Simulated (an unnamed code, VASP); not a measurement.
## Os in VASP and in the unnamed code

INCAR

```
ALGO = Normal
EDIFF = 1E-7
ENCUT = 520
GGA = CA
ISIF = 2
ISMEAR = 0
LASPH = True
LCHARG = False
LREAL = False
LWAVE = False
NBANDS = 15
NELM = 100
PREC = Accurate
SIGMA = 0.03
```

The input KPOINTS:

```
k-points
0
Gamma
  13 13 8
```

Contents of POSCAR:

```
Os
1.0
    2.7175247593      0.0000000000      0.0000000000
   -1.3587623796      2.3534454770      0.0000000000
    0.0000000000      0.0000000000      4.2844606214
Os
2
Direct
    0.3333333333      0.6666666667      0.2500000000
    0.6666666667      0.3333333333      0.7500000000
```

Input for the unnamed code:

```yaml
crystal:
  lattice:
    - [2.7175247593, 0.0, 0.0]
    - [-1.3587623796, 2.353445477, 0.0]
    - [0.0, 0.0, 4.2844606214]
  atoms:
    - { symbol: Os, position: [0.3333333333, 0.6666666667, 0.25] }
    - { symbol: Os, position: [0.6666666667, 0.3333333333, 0.75] }
hamiltonian:
  xc: lda
  pseudopotentials:
    kind: paw
    paw:
      Os: "pseudopotentials/Os.paw"
basis:
  ecutwfc: 420
  fft_grid_basis: typed
kpoints:
  mp_grid: { grid: [13, 13, 8], shift: [0, 0, 0] }
magnetization:
  spin_polarized: false
scf:
  occupations: { method: gaussian, width: 0.03 }
  lower_state_search: "off"
output:
  stress: true
```

Alike in both runs: task single point; functional LDA; k mesh 13 × 13 × 8; occupations gaussian, width 0.03 eV; no spin polarisation.

|  | VASP | unnamed code |
| --- | --- | --- |
| version | VASP 6.6.1 | unnamed code |
| potentials or method | VASP PAW LDA potentials, release 64 (Os), cutoff 520 eV | plane waves (420 eV) with PAW, scalar-relativistic |
| valence electrons in the cell | 16 | 32 |

```tsv
	VASP	unnamed code	unnamed code less VASP
pressure (GPa)	0.9	-0.1	-0.97
traceless stress, the component that is largest in VASP (GPa)	-0.80	-0.70	+0.100
```

LDA's correlation is that of Perdew and Zunger in VASP and of Perdew and Wang (1992) in the unnamed code. VASP's potentials hold 16 valence electrons a cell and the unnamed code's 32, so a difference there can come from the potentials and not from the codes.

Neither program's run includes spin-orbit coupling.

Cost of the runs:

|  | VASP | unnamed code |
| --- | --- | --- |
| wall time | not given | 1.1 s |
| run on | 1 core | 2 threads |
| processor | Intel Xeon Platinum 8259CL (Skylake/Cascade Lake) | Arm Neoverse V2 |
| launch command | `mpirun -np 1 vasp_std > vasp.out` | `dft run input.yaml --threads 2 --pin off --max-ram 5120MiB --backend cpu --events-out ev --progress --plain --runs-dir out` |

Each run was timed once on a shared host, so it is rough. A time includes anything else that the run computed. The unnamed code was a development build.
